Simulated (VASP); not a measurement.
GaMoS2N (an interface model), 5 atoms in the cell. The cell holds layers of an interface, 5 atoms: a = 3.151 Å, b = 3.151 Å, c = 21.320 Å, α = 90.00°, β = 90.00°, γ = 120.00°. 

* Program: VASP 6.6.1
* Task: single point
* Functional: HSE06
* Potentials or basis: VASP PAW PBE potentials, release 64 (S, Mo_sv, Ga_d, N)
* Cutoff: 520 eV
* k mesh: 6 × 6 × 1
* Occupations: gaussian, width 0.04 eV
* Spin: no spin polarisation
* Dipole correction: yes
* Grid for exact exchange (PRECFOCK): Normal
* Further INCAR settings: ALGO = Normal; EDIFF = 1e-06; NBANDS = 30
* Share of exact exchange: 0.25
* Screening parameter: 0.2079 1/Å

Potentials or basis: VASP PAW PBE potentials, release 64 (S, Mo_sv, Ga_d, N).

Command:

```sh
$ cat potpaw_PBE.64/S/POTCAR potpaw_PBE.64/Mo_sv/POTCAR potpaw_PBE.64/Ga_d/POTCAR potpaw_PBE.64/N/POTCAR > POTCAR
$ cp INCAR.step1 INCAR
$ mpirun -np 1 vasp_std > vasp.out
$ cp INCAR.step2 INCAR
$ mpirun -np 1 vasp_std > vasp.out
```

Hardware: 1 thread of Intel(R) Xeon(R) Platinum 8375C CPU @ 2.90GHz (Ice Lake), on a shared host.

Task: Estimate the wall time of this run.

Result: Run time: 98 min on 1 thread of Intel(R) Xeon(R) Platinum 8375C CPU @ 2.90GHz (Ice Lake), with other jobs on the host, peak memory 0.48 GiB. Counts: k points 7.
